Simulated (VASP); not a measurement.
# Ti6SiO16 (a cell with a defect) in VASP: relaxation of the atoms with PBE

Aim: the relaxation of the atoms of Ti6SiO16 (a cell with a defect) with PBE.

All numbers are computed with VASP 6.6.1; they aren't measurements. Logs are shortened: lines on timing, memory, paths and dates and some standing lists are left out, and cuts for length are marked.

### 1 The cell of the first run

The cell holds a defect, 23 atoms: a = 6.567 Å, b = 6.567 Å, c = 5.927 Å, α = 90.00°, β = 90.00°, γ = 90.00°.

### 2 Relaxation of the atoms, PBE

The input, INCAR:

```
SYSTEM = Ti6SiO16
  PREC = Accurate
  ENCUT = 520
  EDIFF = 1E-7
  ISMEAR = -1
  SIGMA = 0.01
  LREAL = .False.
  LASPH = .True.
  NELM = 120
  ALGO = Normal
  ISIF = 2
  LWAVE = .False.
  LCHARG = .False.
  GGA = PE
  IBRION = 2
  NSW = 90
  EDIFFG = -0.02
  NELECT = 176.0
  GGA_COMPAT = .False.
  NELMIN = 4
```

The input, KPOINTS:

```
Automatic mesh
0
Gamma
  1 1 1
  0 0 0
```

The input, POSCAR:

```
Ti6SiO16
1.0
    4.6435389800      4.6435389800      0.0000000000
   -4.6435389800      4.6435389800      0.0000000000
    0.0000000000      0.0000000000      5.9273749100
Ti O Si
6 16 1
Direct
    0.0000000000      0.5000000000      0.0000000000
    0.5000000000      0.0000000000      0.0000000000
    0.0000000000      0.0000000000      0.2500000000
    0.0000000000      0.5000000000      0.5000000000
    0.5000000000      0.0000000000      0.5000000000
    0.0000000000      0.0000000000      0.7500000000
    0.1948800500      0.5000000000      0.2500000000
    0.6948800500      0.0000000000      0.2500000000
    0.0000000000      0.1948800500      0.0000000000
    0.5000000000      0.6948800500      0.0000000000
    0.0000000000      0.8051199500      0.0000000000
    0.5000000000      0.3051199500      0.0000000000
    0.3051199500      0.0000000000      0.2500000000
    0.8051199500      0.5000000000      0.2500000000
    0.1948800500      0.5000000000      0.7500000000
    0.6948800500      0.0000000000      0.7500000000
    0.0000000000      0.1948800500      0.5000000000
    0.5000000000      0.6948800500      0.5000000000
    0.0000000000      0.8051199500      0.5000000000
    0.5000000000      0.3051199500      0.5000000000
    0.3051199500      0.0000000000      0.7500000000
    0.8051199500      0.5000000000      0.7500000000
    0.5000000000      0.5000000000      0.7500000000
```

Potentials or basis: VASP PAW PBE potentials, release 64 (Ti_sv, O, Si).

On the command line:

```
> cat potpaw_PBE.64/Ti_sv/POTCAR potpaw_PBE.64/O/POTCAR potpaw_PBE.64/Si/POTCAR > POTCAR
> mpirun -np 1 vasp_gam > vasp.out
```

OUTCAR:

```text
SYSTEM = Ti6SiO16
   PREC = Accurate
   ENCUT = 520
   EDIFF = 1E-7
   ISMEAR = -1
   LREAL = .False.
   LASPH = .True.
   NELM = 120
   ISIF = 2
   GGA = PE
   IBRION = 2
   NSW = 90
   EDIFFG = -0.02
   NELECT = 176.0
   NELMIN = 4

 ion  position               nearest neighbor table
   1  0.000  0.500  0.000-   7 1.96  14 1.96  15 1.96  22 1.96  11 2.00   9 2.00
   2  0.500  0.000  0.000-   8 1.96  13 1.96  16 1.96  21 1.96  12 2.00  10 2.00
   3  0.000  0.000  0.250-   9 1.96  11 1.96  17 1.96  19 1.96   8 2.00  13 2.00
   4  0.000  0.500  0.500-   7 1.96  14 1.96  15 1.96  22 1.96  19 2.00  17 2.00
   5  0.500  0.000  0.500-   8 1.96  13 1.96  16 1.96  21 1.96  20 2.00  18 2.00
   6  0.000  0.000  0.750-   9 1.96  11 1.96  17 1.96  19 1.96  16 2.00  21 2.00
   7  0.195  0.500  0.250-   1 1.96   4 1.96
   8  0.695  0.000  0.250-   2 1.96   5 1.96   3 2.00
   9  0.000  0.195  0.000-   3 1.96   6 1.96   1 2.00
  10  0.500  0.695  0.000-  23 1.96   2 2.00
  11  0.000  0.805  0.000-   3 1.96   6 1.96   1 2.00
  12  0.500  0.305  0.000-  23 1.96   2 2.00
  13  0.305  0.000  0.250-   2 1.96   5 1.96   3 2.00
  14  0.805  0.500  0.250-   1 1.96   4 1.96
  15  0.195  0.500  0.750-   1 1.96   4 1.96  23 2.00
  16  0.695  0.000  0.750-   2 1.96   5 1.96   6 2.00
  17  0.000  0.195  0.500-   3 1.96   6 1.96   4 2.00
  18  0.500  0.695  0.500-  23 1.96   5 2.00
  19  0.000  0.805  0.500-   3 1.96   6 1.96   4 2.00
  20  0.500  0.305  0.500-  23 1.96   5 2.00
  21  0.305  0.000  0.750-   2 1.96   5 1.96   6 2.00
  22  0.805  0.500  0.750-   1 1.96   4 1.96  23 2.00
  23  0.500  0.500  0.750-  10 1.96  12 1.96  18 1.96  20 1.96  15 2.00  22 2.00

  LATTYP: Found a simple tetragonal cell.
 ALAT       =     6.5669558029
 C/A-ratio  =     0.9026061828

  Lattice vectors:

 A1 = (   4.6435389800,   4.6435389800,   0.0000000000)
 A2 = (  -4.6435389800,   4.6435389800,   0.0000000000)
 A3 = (   0.0000000000,   0.0000000000,   5.9273749100)

Analysis of symmetry for initial positions (statically):
=====================================================================
 Subroutine PRICEL returns:
 Original cell was already a primitive cell.

 Routine SETGRP: Setting up the symmetry group for a
 simple tetragonal supercell.

 Subroutine GETGRP returns: Found  8 space group operations
 (whereof  4 operations were pure point group operations)
 out of a pool of 16 trial point group operations.

The static configuration has the point symmetry C_2v.
 The point group associated with its full space group is D_2h.

Analysis of symmetry for dynamics (positions and initial velocities):
=====================================================================
 Subroutine PRICEL returns:
 Original cell was already a primitive cell.

 Routine SETGRP: Setting up the symmetry group for a
 simple tetragonal supercell.

 Subroutine GETGRP returns: Found  8 space group operations
 (whereof  4 operations were pure point group operations)
 out of a pool of 16 trial point group operations.

The dynamic configuration has the point symmetry C_2v.
 The point group associated with its full space group is D_2h.

 Subroutine INISYM returns: Found  8 space group operations
 (whereof  4 operations are pure point group operations),
 and found     1 'primitive' translations

----------------------------------------------------------------------------------------

                                     Primitive cell

  volume of cell :     255.6175

  direct lattice vectors                    reciprocal lattice vectors
     4.643538980  4.643538980  0.000000000     0.107676495  0.107676495  0.000000000
    -4.643538980  4.643538980  0.000000000    -0.107676495  0.107676495  0.000000000
     0.000000000  0.000000000  5.927374910     0.000000000  0.000000000  0.168708748

  length of vectors
     6.566955803  6.566955803  5.927374910     0.152277559  0.152277559  0.168708748

  position of ions in fractional coordinates (direct lattice)
     0.000000000  0.500000000  0.000000000
     0.500000000  0.000000000  0.000000000
     0.000000000  0.000000000  0.250000000
     0.000000000  0.500000000  0.500000000
     0.500000000  0.000000000  0.500000000
     0.000000000  0.000000000  0.750000000
[... 15 lines left out ...]
     0.805119950  0.500000000  0.750000000
     0.500000000  0.500000000  0.750000000

  ion indices of the primitive-cell ions
   primitive index   ion index
                 1           1
                 2           2
                 3           3
                 4           4
                 5           5
                 6           6
[... 15 lines left out ...]
                22          22
                23          23

----------------------------------------------------------------------------------------

 KPOINTS: Automatic mesh

Automatic generation of k-mesh.
 Grid dimensions read from file:
 generate k-points for:    1    1    1

 Generating k-lattice:

  Cartesian coordinates                     Fractional coordinates (reciprocal lattice)
     0.107676495  0.107676495  0.000000000     1.000000000  0.000000000  0.000000000
    -0.107676495  0.107676495  0.000000000     0.000000000  1.000000000  0.000000000
     0.000000000  0.000000000  0.168708748     0.000000000  0.000000000  1.000000000

  Length of vectors
     0.152277559  0.152277559  0.168708748

  Shift w.r.t. Gamma in fractional coordinates (k-lattice)
     0.000000000  0.000000000  0.000000000

 Subroutine IBZKPT returns following result:
 ===========================================

 Found      1 irreducible k-points:

 Following reciprocal coordinates:
            Coordinates               Weight
  0.000000  0.000000  0.000000      1.000000
   k-points           NKPTS =      1   k-points in BZ     NKDIM =      1   number of bands    NBANDS=    105
   number of dos      NEDOS =    301   number of ions     NIONS =     23
   total plane-waves  NPLWV = 120000
   dimension x,y,z NGX =    50 NGY =   50 NGZ =   48
   dimension x,y,z NGXF=   100 NGYF=  100 NGZF=   96
   ions per type =               6  16   1
   NGX,Y,Z   is equivalent  to a cutoff of  12.66, 12.66, 13.46 a.u.
   NGXF,Y,Z  is equivalent  to a cutoff of  25.32, 25.32, 26.93 a.u.
 SYSTEM =  Ti6SiO16
   PREC   = accura    normal or accurate (medium, high low for compatibility)
   ISTART =      0    job   : 0-new  1-cont  2-samecut
   ICHARG =      2    charge: 1-file 2-atom 10-const
   ISPIN  =      1    spin polarized calculation?
   LNONCOLLINEAR =      F non collinear calculations
   LSORBIT =      F    spin-orbit coupling
   LASPH  =      T    aspherical Exc in radial PAW
   ENCUT  =  520.0 eV  38.22 Ry    6.18 a.u.  12.21 12.21 11.02*2*pi/ulx,y,z
   NELM   =    120;   NELMIN=  4; NELMDL= -5     # of ELM steps
   EDIFF  = 0.1E-06   stopping-criterion for ELM
   LREAL  =      F    real-space projection
   EDIFFG = -.2E-01   stopping-criterion for IOM
   NSW    =     90    number of steps for IOM
   IBRION =      2    ionic relax: 0-MD 1-quasi-New 2-CG
   NFREE  =      1    steps in history (QN), initial steepest desc. (CG)
   ISIF   =      2    stress and relaxation
   ISYM   =      2    0-nonsym 1-usesym 2-fastsym
   POTIM  = 0.5000    time-step for ionic-motion
   TEBEG  =    0.0;   TEEND  =   0.0 temperature during run
   PSTRESS=    0.0 pullay stress
   NELECT =     176.0000    total number of electrons
   NUPDOWN=      -1.0000    fix difference up-down
   EMIN   =  10.00;   EMAX   =-10.00  energy-range for DOS
   EFERMI =   0.00;   METHOD = LEGACY
   ISMEAR =    -1;   SIGMA  =   0.01  broadening in eV -4-tet -1-fermi 0-gaus
   EFERMI_NEDOS =   21; number of points for ismear=-14 and -15
   IALGO  =     38    algorithm
   IMIX   =      4    mixing-type and parameters
     AMIX     =   0.40;   BMIX     =  1.00
     AMIX_MAG =   1.60;   BMIX_MAG =  1.00
  volume/ion in A,a.u.               =      11.11        75.00
  Fermi-wavevector in a.u.,A,eV,Ry     =   1.445602  2.731792 28.432996  2.089766
  Thomas-Fermi vector in A             =   2.563766
   LORBIT       =      0    0 simple, 1 ext, 2 COOP (PROOUT), +10 PAW based schemes
   GGA     = PE    functional components
   LHFCALC =     F    Hartree Fock is set to
   AEXX    =    0.0000 exact exchange contribution
   IVDW    =     0    specifies the selected vdW correction
   LEPSILON=     F    determine dielectric tensor
   LRPA    =     F    only Hartree local field effects (RPA)
 conjugate gradient relaxation of ions
 non-spin polarized calculation
  energy-cutoff  :      520.00
  volume of cell :      255.62
 maximum number of plane-waves:      3432
 NGX is ok and might be reduce to    50
   NGX = 25   NGY = 25   NGZ = 23

--------------------------------------- Ionic step        1  -------------------------------------------

 number of electron     175.9999941 magnetization

 Free energy of the ion-electron system (eV)
  ---------------------------------------------------
  ext. energy  EPLUGINS =         0.00000000
  ---------------------------------------------------
  free energy    TOTEN  =      -166.55578248 eV

  energy without entropy =     -166.54960921  energy(sigma->0) =     -166.55269585

------------------------ aborting loop because EDIFF is reached ----------------------------------------

  FORCE on cell =-STRESS in cart. coord.  units (eV):
  Direction    XX          YY          ZZ          XY          YZ          ZX
  --------------------------------------------------------------------------------------
  -------------------------------------------------------------------------------------
  Total       34.6016958     34.6016958     30.4598943      4.5234909      0.0000000      0.0000000
  in kB      216.8789402    216.8789402    190.9186657     28.3526538      0.0000000      0.0000000
  external PRESSURE =     208.2255153 kB  Pullay stress =       0.0000000 kB
[... 152 lines left out ...]
  FREE ENERGIE OF THE ION-ELECTRON SYSTEM (eV)
  ---------------------------------------------------
  free  energy   TOTEN  =      -168.8145872564 eV

  energy  without entropy=     -168.8145872563  energy(sigma->0) =     -168.81458726

[... ionic steps 4 to 11 ...]

--------------------------------------- Ionic step       12  -------------------------------------------

 number of electron     175.9999960 magnetization

------------------------ aborting loop because EDIFF is reached ----------------------------------------

  FORCE on cell =-STRESS in cart. coord.  units (eV):
  Direction    XX          YY          ZZ          XY          YZ          ZX
  --------------------------------------------------------------------------------------
  -------------------------------------------------------------------------------------
  Total       34.1115435     34.1115435     45.6797515      8.0650431      0.0000000      0.0000000
  in kB      213.8067292    213.8067292    286.3147560     50.5506435      0.0000000      0.0000000
  external PRESSURE =     237.9760715 kB  Pullay stress =       0.0000000 kB
[... 99 lines left out ...]
  energy  without entropy=     -170.0222679791  energy(sigma->0) =     -170.02226798

--------------------------------------- Ionic step       14  -------------------------------------------

 number of electron     175.9999961 magnetization

 Free energy of the ion-electron system (eV)
  ---------------------------------------------------
  ext. energy  EPLUGINS =         0.00000000
  ---------------------------------------------------
  free energy    TOTEN  =      -170.02237671 eV

  energy without entropy =     -170.02237671  energy(sigma->0) =     -170.02237671

 E-fermi :   4.7194     XC(G=0): -10.9625

 val. band max:        4.5336394604   @ k =   0.0000   0.0000   0.0000
 cond. band min:       4.9051198507   @ k =   0.0000   0.0000   0.0000
 fundamental gap:      0.3714803903
 Fermi energy:         4.7193708090

 k-point     1 :       0.0000    0.0000    0.0000
  band No.  band energies     occupation
      1     -54.0044      2.00000
      2     -53.6008      2.00000
      3     -53.4871      2.00000
      4     -53.4383      2.00000
      5     -52.8110      2.00000
      6     -52.7728      2.00000
[... 92 lines left out ...]
     99       6.7356      0.00000
    100       6.8650      0.00000
 [bands above 100 left out]

------------------------ aborting loop because EDIFF is reached ----------------------------------------

  FORCE on cell =-STRESS in cart. coord.  units (eV):
  Direction    XX          YY          ZZ          XY          YZ          ZX
  --------------------------------------------------------------------------------------
  -------------------------------------------------------------------------------------
  Total       34.0832125     34.0832125     45.5453899      8.0333784      0.0000000      0.0000000
  in kB      213.6291538    213.6291538    285.4725949     50.3521734      0.0000000      0.0000000
  external PRESSURE =     237.5769675 kB  Pullay stress =       0.0000000 kB
[... 38 lines left out ...]
  FREE ENERGIE OF THE ION-ELECTRON SYSTEM (eV)
  ---------------------------------------------------
  free  energy   TOTEN  =      -170.0223767139 eV

  energy  without entropy=     -170.0223767072  energy(sigma->0) =     -170.02237671

 reached required accuracy - stopping structural energy minimisation
```

It took 9.2 min on 1 thread of Intel Xeon 8481C, shared host; peak memory 0.34 GiB.

Results:

| Item | Value |
| --- | --- |
| Free energy | -170.0224 eV |
| Energy gained by relaxing | 150.7 meV/atom |
| Ionic steps | 14 |
| Largest force after relaxing | 0.008 eV/Å |

Forces on the atoms (eV/Å):
```
Ti   0.000  0.000  0.002
Ti   0.000  0.000  0.000
Ti   0.000  0.000  0.000
Ti   0.000  0.000 -0.002
Ti   0.000  0.000  0.000
Ti   0.000  0.000  0.000
O    0.003  0.003  0.000
O   -0.001 -0.001  0.000
O   -0.003  0.003 -0.007
O    0.002 -0.002 -0.001
O    0.003 -0.003 -0.007
O   -0.002  0.002 -0.001
O    0.001  0.001  0.000
O   -0.003 -0.003  0.000
O   -0.002 -0.002  0.000
O   -0.003 -0.003  0.000
O   -0.003  0.003  0.007
O    0.002 -0.002  0.001
O    0.003 -0.003  0.007
O   -0.002  0.002  0.001
O    0.003  0.003  0.000
O    0.002  0.002  0.000
Si   0.000  0.000  0.000
```

Step by step:
```tsv
step	energy change (eV)	largest force (eV/Å)	pressure (GPa)
1	0.0000	4.0703	20.82
2	-1.9399	6.6090	25.80
3	-2.2588	3.0172	23.24
4	-3.3405	1.1702	22.88
5	-3.3414	1.1982	22.90
6	-3.4278	0.5179	23.63
7	-3.4307	0.4084	23.50
8	-3.4573	0.1714	23.79
9	-3.4596	0.1840	23.92
10	-3.4655	0.1669	23.72
11	-3.4656	0.1361	23.74
12	-3.4663	0.0589	23.80
13	-3.4665	0.0298	23.78
14	-3.4666	0.0084	23.76
```

Final structure:
```yaml
crystal:
  lattice:
    - [4.64354, 4.64354, 0.00000]
    - [-4.64354, 4.64354, 0.00000]
    - [0.00000, 0.00000, 5.92737]
  atoms:
    - { symbol: Ti, position: [0.00000, 0.50000, 0.01318] }
    - { symbol: Ti, position: [0.50000, 0.00000, 0.99643] }
    - { symbol: Ti, position: [0.00000, 0.00000, 0.25000] }
    - { symbol: Ti, position: [0.00000, 0.50000, 0.48682] }
    - { symbol: Ti, position: [0.50000, 0.00000, 0.50357] }
    - { symbol: Ti, position: [0.00000, 0.00000, 0.75000] }
    - { symbol: O, position: [0.18594, 0.50000, 0.25000] }
    - { symbol: O, position: [0.69577, 0.00000, 0.25000] }
    - { symbol: O, position: [0.00000, 0.19611, 0.00639] }
    - { symbol: O, position: [0.50000, 0.71056, 0.94995] }
    - { symbol: O, position: [0.00000, 0.80389, 0.00639] }
    - { symbol: O, position: [0.50000, 0.28944, 0.94995] }
    - { symbol: O, position: [0.30423, 0.00000, 0.25000] }
    - { symbol: O, position: [0.81406, 0.50000, 0.25000] }
    - { symbol: O, position: [0.20779, 0.50000, 0.75000] }
    - { symbol: O, position: [0.71709, 0.00000, 0.75000] }
    - { symbol: O, position: [0.00000, 0.19611, 0.49361] }
    - { symbol: O, position: [0.50000, 0.71056, 0.55005] }
    - { symbol: O, position: [0.00000, 0.80389, 0.49361] }
    - { symbol: O, position: [0.50000, 0.28944, 0.55005] }
    - { symbol: O, position: [0.28291, 0.00000, 0.75000] }
    - { symbol: O, position: [0.79221, 0.50000, 0.75000] }
    - { symbol: Si, position: [0.50000, 0.50000, 0.75000] }
```

Levels at points of the mesh, in eV from the Fermi level:
```
           k point  band 86  band 87  band 88  band 89  band 90  band 91
(0.00, 0.00, 0.00)    -0.73    -0.57    -0.19     0.19     0.68     0.88
```

Caveat: the k points lie up to 1.06 Å⁻¹ apart, too coarse for converged energies, forces and pressures; the cell carries a net charge on a neutralising background, which shifts energy and pressure; the cell is charged against a uniform background, so pressure and absolute levels hang on convention.
